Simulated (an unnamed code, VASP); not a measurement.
## One calculation of ZrH3, two programs

```
CELL_PARAMETERS angstrom
3.12604 0.00000 0.00000
0.00000 3.12604 0.00000
0.00000 0.00000 3.12604
ATOMIC_POSITIONS crystal
Zr 0.00005 0.00036 0.99979
H 0.99756 0.46329 0.49868
H 0.49476 0.98355 0.50991
H 0.50341 0.52079 0.01014
```

Alike in both runs: task single point; functional PBEsol; k mesh 4 × 4 × 4; no spin polarisation.

|  | VASP | unnamed code |
| --- | --- | --- |
| version | VASP 6.6.1 | unnamed code |
| potentials or method | VASP PAW PBE potentials, release 64 (Zr_sv, H), cutoff 500 eV | plane waves, PAW |
| occupations | fermi-dirac, width 0.1 eV | fermi-dirac |
| valence electrons in the cell | 15 | 15 |

|  | VASP | unnamed code | unnamed code less VASP |
| --- | --- | --- | --- |
| rms of the force components (eV/Å) | 0.100 | 0.100 | -0.0009 |

VASP's potentials were made for PBE, not for PBEsol. Atom by atom the forces differ by 0.001 eV/Å (rms over components). The unnamed code's warnings: force scf threshold loose.

The k mesh is coarse, so the values compare programs but aren't converged.
